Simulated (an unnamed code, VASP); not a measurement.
Two plane-wave programs on NiO

File INCAR:

```
SYSTEM = NiO
  PREC = Accurate
  ENCUT = 600
  EDIFF = 1E-6
  ISMEAR = 1
  SIGMA = 0.1
  LREAL = .False.
  LASPH = .True.
  NELM = 200
  ALGO = Normal
  ISIF = 2
  LWAVE = .False.
  LCHARG = .True.
  ISPIN = 2
  MAGMOM = 1.5 0
  LORBIT = 11
  LMAXMIX = 4
  LDAU = .True.
  LDAUTYPE = 2
  LDAUL = 2 -1
  LDAUU = 3.5 0
  LDAUJ = 0 0
  LDAUPRINT = 1
  GGA = PE
  LELF = .True.
  LVHAR = .True.
  NBANDS = 19
  GGA_COMPAT = .False.
```

The input KPOINTS:

```
Automatic mesh
0
Gamma
  9 9 9
  0 0 0
```

Contents of POSCAR:

```
NiO
1.0
    0.0000000000      2.0859015000      2.0859015000
    2.0859015000      0.0000000000      2.0859015000
    2.0859015000      2.0859015000      0.0000000000
Ni O
1 1
Direct
    0.0000000000      0.0000000000      0.0000000000
    0.5000000000      0.5000000000      0.5000000000
```

Input for the unnamed code:

```yaml
crystal:
  lattice:
    bravais: fcc
    a: 4.171803
  space_group: 225
  atoms:
    - { symbol: Ni, position: [0.0, 0.0, 0.0] }
    - { symbol: O, position: [0.5, 0.0, 0.0] }
  reduce_to_primitive: true
kpoints:
  mp_grid:
    grid: [9, 9, 9]
hamiltonian:
  xc: pbe
  hubbard:
    - { species: Ni, l: d, u_eff: 3.5 }
magnetization:
  spin_polarized: true
  per_species:
    Ni: 1.5
scf:
  n_extra_bands: 10
  convergence:
    dr2_threshold: 1.0e-07
  occupations:
    method: methfessel_paxton
    width: 0.1
output:
  dos:
    de: 0.1
    projected: true
```

Alike in both runs: task single point; functional PBE; k mesh 9 × 9 × 9; occupations methfessel-paxton of order 1, width 0.1 eV; collinear spin; Hubbard terms Ni d U = 3.5 eV.

|  | VASP | unnamed code |
| --- | --- | --- |
| version | VASP 6.6.1 | unnamed code |
| potentials or method | VASP PAW PBE potentials, release 64 (Ni, O), cutoff 600 eV | plane waves, PAW |
| valence electrons in the cell | 16 | 24 |

The unnamed code gave:

* gap on the k mesh at the Fermi level (eV): 1.04
* net moment per atom (μB): 1.00
* size of the moment on the site where the two differ most (μB): 1.67

What did VASP give for the same quantities?

gap on the k mesh at the Fermi level (eV): 1.14; net moment per atom (μB): 1.00; size of the moment on the site where the two differ most (μB): 1.73.

Site moments also hang on the region over which each program counts them. The programs project onto different local orbitals, so the same U acts differently, and such runs can settle in different states. VASP's potentials hold 16 valence electrons a cell and the unnamed code's 24, so a difference there can come from the potentials and not from the codes. The unnamed code's warnings: stability check not made.
